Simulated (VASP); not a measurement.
Input of a VASP 6.6.1 run:

INCAR

```
SYSTEM = Mg9O8
ALGO = Normal
EDIFF = 1E-6
ENCUT = 520
GGA = PE
GGA_COMPAT = .False.
ISIF = 2
ISMEAR = -1
IVDW = 12
LASPH = .True.
LCHARG = .False.
LREAL = .False.
LWAVE = .False.
NBANDS = 47
NELM = 120
PREC = Accurate
SIGMA = 0.05
```

KPOINTS

```
k-points
0
Gamma
  2 2 2
  0 0 0
```

POSCAR

```
Mg9O8
1.0
    0.0000000000      4.1988000000      4.1988000000
    4.1988000000      0.0000000000      4.1988000000
    4.1988000000      4.1988000000      0.0000000000
Mg O
9 8
Direct
   -0.0017878918      0.0035133848     -0.0023013718
   -0.0031087454      0.0033400019      0.4960445842
   -0.0018102791      0.5002162523     -0.0023082786
    0.0649061637      0.4807568829      0.4731513766
    0.4943184958      0.0041241545     -0.0029704916
    0.4754180956      0.0683908498      0.4734272887
    0.4769694913      0.4815870010      0.0594101886
    0.4753592693      0.4822900591      0.4733777508
    0.6251424216      0.6275638278      0.6190899781
    0.2393629132      0.2448261408      0.2386867676
    0.2399668953      0.2450019053      0.7696025055
    0.2393495761      0.7767304944      0.2386760503
    0.2406516147      0.7539468420      0.7511608078
    0.7703874917      0.2448028008      0.2395760694
    0.7487222540      0.2435853101      0.7538308564
    0.7493836334      0.7572899400      0.2357847480
    0.7486356816      0.7534906402      0.7536978422
```

Potentials or basis: VASP PAW PBE potentials, release 64 (Mg, O).

The run is started by

```bash
$ cat potpaw_PBE.64/Mg/POTCAR potpaw_PBE.64/O/POTCAR > POTCAR
$ mpirun -np 1 vasp_std > vasp.out
```

Estimate the band gap on the k mesh.

zero (bands 33 and 34 overlap by 0.38 eV).

Predict the dispersion energy per atom.

-0.336 eV.

Predict the largest force.

0.061 eV/Å.

Forces on the atoms (eV/Å):
```
Mg   0.016  0.012 -0.005
Mg  -0.007  0.004  0.006
Mg   0.005  0.012 -0.016
Mg   0.014  0.009 -0.014
Mg   0.013  0.023 -0.013
Mg   0.016  0.029 -0.003
Mg   0.005  0.000 -0.005
Mg   0.003  0.029 -0.016
Mg  -0.022 -0.015  0.021
O    0.020  0.019  0.032
O   -0.017 -0.023  0.017
O   -0.032  0.019 -0.020
O    0.023 -0.038 -0.023
O    0.011 -0.032 -0.011
O   -0.042 -0.007 -0.028
O   -0.036 -0.034  0.036
O    0.028 -0.008  0.042
```

Caveat: the k points lie up to 0.65 Å⁻¹ apart.

The PBE+D3(BJ) single point behind this (17 atoms in its input) needed 3.8 min (wall time) on one MPI rank of Intel Xeon 8481C. The host was shared with other jobs.
